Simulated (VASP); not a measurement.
## BN: single point with PBE+D3(BJ)

BN:

```xyz
4
Lattice="2.5064 0.0000 0.0000 -1.2532 2.1706 0.0000 0.0000 0.0000 6.6168" Properties=species:S:1:pos:R:3 pbc="T T T"
B     0.0000    1.5071    1.6542
B     1.2532    0.6635    4.9626
N     0.0000    1.3872    4.9626
N     1.2532    0.7835    1.6542
```

```
Program             : VASP 6.6.1
Task                : single point
Functional          : PBE
Dispersion          : D3(BJ)
Potentials or basis : VASP PAW PBE potentials, release 64 (B, N)
Cutoff              : 600 eV
k mesh              : 15 × 15 × 5
Occupations         : gaussian, width 0.05 eV
Spin                : no spin polarisation
```

| Quantity | Value |
| --- | --- |
| Pressure | -0.1 GPa |
| Largest force | 0.006 eV/Å |
| Band gap on the k mesh | 4.03 eV (least direct gap 4.39 eV) |
| Dispersion energy per atom | -0.141 eV |

Forces in eV/Å, atoms in the order of the input:
```
B    0.000 -0.006  0.000
B    0.000  0.006  0.000
N    0.000  0.005  0.000
N    0.000 -0.005  0.000
```

Stress tensor (GPa, compression positive):
```
 0.05  0.00  0.00
 0.00 -0.13  0.00
 0.00  0.00 -0.22
```

Levels at points of the mesh, in eV from the valence-band top:
| k point | band 4 | band 5 | band 6 | band 7 | band 8 | band 9 | band 10 | band 11 | band 12 | band 13 |
| --- | --- | --- | --- | --- | --- | --- | --- | --- | --- | --- |
| (0.00, 0.00, 0.00) | -4.13 | -1.41 | -1.41 | -1.38 | -1.37 | 5.20 | 10.27 | 11.43 | 11.46 | 11.56 |

Run time: 83 s on 1 thread of AMD EPYC 7R13 Processor (Zen 3) (shared host), peak memory 0.22 GiB.

A k mesh can miss the band edges. PBE gaps usually lie below the measured ones, often by a third to a half.
